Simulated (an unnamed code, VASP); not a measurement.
Al3AsN2 in VASP and in the unnamed code

Contents of INCAR:

```
PREC = Accurate
ENCUT = 520
EDIFF = 1E-6
ISMEAR = -1
SIGMA = 0.02
LREAL = False
LASPH = True
NELM = 100
ALGO = Normal
ISIF = 2
LWAVE = False
LCHARG = False
GGA = PE
NBANDS = 21
```

File KPOINTS:

```
Automatic mesh
0
Gamma
  10 10 10
```

The input POSCAR:

```
Al3AsN2
1.0
   -1.7167156415      1.7167156415      6.9540040751
    1.7167156415     -1.7167156415      6.9540040751
    1.7167156415      1.7167156415     -6.9540040751
N Al As
2 3 1
Direct
    0.1844721969      0.1844721969      0.0000000000
    0.8155278031      0.8155278031      0.0000000000
    0.7500000000      0.2500000000      0.5000000000
    0.3860419877      0.8860419877      0.5000000000
    0.1139580123      0.6139580123      0.5000000000
    0.5000000000      0.5000000000      0.0000000000
```

Input for the unnamed code:

```yaml
crystal:
  lattice:
    - [-1.7167156415, 1.7167156415, 6.9540040751]
    - [1.7167156415, -1.7167156415, 6.9540040751]
    - [1.7167156415, 1.7167156415, -6.9540040751]
  atoms:
    - { symbol: "N", position: [0.1844721969, 0.1844721969, 0.0] }
    - { symbol: Al, position: [0.75, 0.25, 0.5] }
    - { symbol: "N", position: [0.8155278031, 0.8155278031, 0.0] }
    - { symbol: Al, position: [0.3860419877, 0.8860419877, 0.5] }
    - { symbol: As, position: [0.5, 0.5, 0.0] }
    - { symbol: Al, position: [0.1139580123, 0.6139580123, 0.5] }
kpoints:
  mp_grid: { grid: [10, 10, 10] }
  band_path:
    path:
      - [[0.0, 0.0, 0.0], [0.0, 0.0, 0.5], [0.25, 0.25, 0.25], [0.0, 0.5, 0.0], [0.0, 0.0, 0.0], [0.5, 0.5, -0.5], [0.265235855857, 0.734764144143, -0.265235855857]]
      - [[-0.265235855857, 0.265235855857, 0.265235855857], [0.0, 0.0, 0.0]]
      - [[0.0, 0.0, 0.5], [-0.030471711714, 0.030471711714, 0.5]]
      - [[0.5, 0.5, -0.030471711714], [0.5, 0.5, -0.5]]
    npoints: 10
hamiltonian:
  xc: pbe
scf:
  occupations: { method: fermi_dirac, width: 0.02 }
  n_extra_bands: 5
output:
  forces: true
  stress: true
  eigenvalues: true
```

Alike in both runs: task single point; functional PBE; k mesh 10 × 10 × 10; occupations fermi-dirac, width 0.02 eV; no spin polarisation.

|  | VASP | unnamed code |
| --- | --- | --- |
| version | VASP 6.6.1 | unnamed code |
| potentials or method | VASP PAW PBE potentials, release 64 (N, Al, As) | plane waves, PAW |
| plane-wave cutoff (eV) | 520 | 420 |
| valence electrons in the cell | 24 | 34 |

|  | VASP | unnamed code | unnamed code less VASP |
| --- | --- | --- | --- |
| pressure (GPa) | 3.3 | 3.3 | -0.07 |
| rms of the force components (eV/Å) | 0.091 | 0.076 | -0.0143 |

The functional is the same, so the differences come from potentials, cutoffs and numerics. VASP's potentials hold 24 valence electrons a cell and the unnamed code's 34, so a difference there can come from the potentials and not from the codes.
